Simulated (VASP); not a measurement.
A run of VASP 6.6.1 is set up as follows.

Contents of INCAR:

```
PREC = Accurate ; ENCUT = 500
EDIFF = 1E-6 ; ISMEAR = 0
SIGMA = 0.01 ; LREAL = F
LASPH = T ; NELM = 120
ALGO = Normal ; ISIF = 2
LWAVE = F ; LCHARG = T
GGA = PS ; LELF = T
LVHAR = T ; NBANDS = 20
GGA_COMPAT = F
```

KPOINTS

```
Automatic mesh
0
Gamma
  6 6 4
```

File POSCAR:

```
SnS2
1.0
    3.5134158706      0.0000000000      0.0000000000
   -1.7567079353      3.0427073938      0.0000000000
    0.0000000000      0.0000000000      5.6654917089
Sn S
1 2
Direct
    0.0000000000      0.0000000000      0.0000000000
    0.3333333333      0.6666666667      0.2500000000
    0.6666666667      0.3333333333      0.7500000000
```

Potentials or basis: VASP PAW PBE potentials, release 64 (Sn_d, S).

Launch:

```sh
$ cat potpaw_PBE.64/Sn_d/POTCAR potpaw_PBE.64/S/POTCAR > POTCAR
$ mpirun -np 1 vasp_std > vasp.out
```

(1) Predict the band gap on the k mesh.

(2) What does it give for the largest force?

Answers

(1) 1.57 eV (least direct gap 2.11 eV).

(2) 1.323 eV/Å.

Caveat: the PAW data sets were made with another functional, which shifts forces and pressure a little; spin-orbit coupling is left out, which moves the levels of the heavy elements.

Cost: the PBEsol single point behind this (3 atoms in its input) took 41 s (wall time) on one MPI rank of Intel Xeon 8259CL. The host was shared with other jobs.
